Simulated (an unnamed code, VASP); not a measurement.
**NbTe in VASP and in the unnamed code**

```
Te Nb
1.0
     3.70297    0.00000    0.00000
    -1.85149    3.20687    0.00000
     0.00000    0.00000    3.69421
Te Nb
1 1
Direct
  0.66667 0.33333 0.00000
  0.00000 0.00000 0.50000
```

Alike in both runs: task single point; functional PBE0; k mesh 4 × 4 × 4; occupations fermi-dirac, width 0.05 eV; no spin polarisation.

```csv
,VASP,unnamed code
version,VASP 6.6.1,unnamed code
potentials or method,"VASP PAW PBE potentials, release 64 (Te, Nb_sv)",unnamed-code PAW
plane-wave cutoff (eV),520,420
valence electrons in the cell,19,29
```

```csv
,VASP,unnamed code,unnamed code less VASP
gap on the k mesh at the Fermi level (eV),none,none,-
pressure (GPa),-6.0,-5.3,+0.72
"traceless stress, the component that is largest in VASP (GPa)",-2.78,-2.63,+0.149
```

A gap of «none» marks a metal or a gap that the smearing closes. VASP's potentials hold 19 valence electrons a cell and the unnamed code's 29, so a difference there can come from the potentials and not from the codes.

The k mesh is coarse, so the values compare programs but aren't converged. Neither program's run includes spin-orbit coupling.

Cost of the runs:

|  | VASP | unnamed code |
| --- | --- | --- |
| wall time | not given | 41 s |
| run on | 1 core | 2 threads |
| processor | AMD EPYC 7R13 (Zen 3) | Intel Xeon at 2.5 GHz (Skylake/Cascade Lake) |
| launch command | `mpirun -np 1 vasp_std > vasp.out` | `dft run input.yaml --threads 2 --pin off --max-ram 5632MiB --backend cpu --events-out ev --progress --plain --runs-dir out` |

Each run was timed once on a host shared with other jobs, which can slow it. A time includes anything else that the run computed. The unnamed code was a development build.
